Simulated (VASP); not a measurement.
Al3InN4:

```
Al N In
1.0
     3.18310    0.00000    0.00000
     0.00000    6.42908    0.00000
     0.00000    0.00000    4.51179
Al N In
3 4 1
Direct
  0.00000 0.76190 0.99950
  0.50000 0.00000 0.49633
  0.00000 0.23810 0.99950
  0.50000 0.77467 0.23068
  0.00000 0.00000 0.73781
  0.50000 0.22533 0.23068
  0.00000 0.50000 0.80878
  0.50000 0.50000 0.49674
```

Base run:

```yaml
Program: VASP 6.6.1
Functional: PBE
Potentials_or_basis: VASP PAW PBE potentials, release 64 (Al, N, In_d)
Cutoff: 600 eV
k_mesh: 8 × 4 × 6
Occupations: fermi-dirac, width 0.02 eV
Spin: no spin polarisation
```

Its results: band gap on the k mesh 1.98 eV (least direct gap 2.06 eV); pressure 4.2 GPa; largest force 0.114 eV/Å.

Task: The run is repeated on the same cell with these changes: functional from PBE to r2SCAN; cutoff from 600 eV to 660 eV. What comes out?

Result: Band gap on the k mesh 2.47 eV (least direct gap 2.55 eV); pressure -0.1 GPa; largest force 0.061 eV/Å.

Caveats: spin-orbit coupling is left out, which moves the levels of the heavy elements; the cell stands under pressure (at least some runs); the PAW data sets were made with another functional, which shifts forces and pressure a little (at least some runs).

A k mesh can miss the band edges.

Wall-clock times with 8 atoms in the input: PBE single point, 5.1 min; r2SCAN single point, 20 min. They ran on one MPI rank of virtual AMD Turin. Launch command: `mpirun -np 1 vasp_std > vasp.out`. This isn't a like-for-like benchmark. The hosts were shared with other jobs, which can slow a run.
